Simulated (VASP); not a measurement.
Set up this calculation in VASP 6.6.1, as the native input.

* Task: single point
* Functional: LDA
* Potentials or basis: VASP PAW LDA potentials, release 64 (Ba_sv)
* Cutoff: 500 eV
* k mesh: 10 × 10 × 10
* Occupations: gaussian, width 0.1 eV
* Spin: no spin polarisation
* Dipole correction: no
* Further INCAR settings: ALGO = Normal; EDIFF = 1e-06; NBANDS = 11

The structure of Ba lies in POSCAR:

```
Ba
1.0
   -2.3816655716      2.3816655716      2.3816655716
    2.3816655716     -2.3816655716      2.3816655716
    2.3816655716      2.3816655716     -2.3816655716
Ba
1
Direct
    0.0000000000      0.0000000000      0.0000000000
```

The input as run:

INCAR

```
PREC = Accurate ; ENCUT = 500
EDIFF = 1E-6 ; ISMEAR = 0
SIGMA = 0.1 ; LREAL = False
LASPH = True ; NELM = 120
ALGO = Normal ; ISIF = 2
LWAVE = False ; LCHARG = False
GGA = CA ; NBANDS = 11
GGA_COMPAT = False
```

KPOINTS

```
regular mesh
0
Gamma
  10 10 10
```

Potentials or basis: VASP PAW LDA potentials, release 64 (Ba_sv).

Run with:

```bash
$ cat potpaw_LDA.64/Ba_sv/POTCAR > POTCAR
$ mpirun -np 1 vasp_std > vasp.out
```

Results of the run:

```
Pressure               : 0.1 GPa
Band gap on the k mesh : zero (bands 5 and 6 overlap by 1.22 eV)
```

Caveat: spin-orbit coupling is left out, which moves the levels of the heavy elements.

Run time: 15 s on 1 thread of Intel Xeon 8481C, with other jobs on the host, peak memory 0.16 GiB.
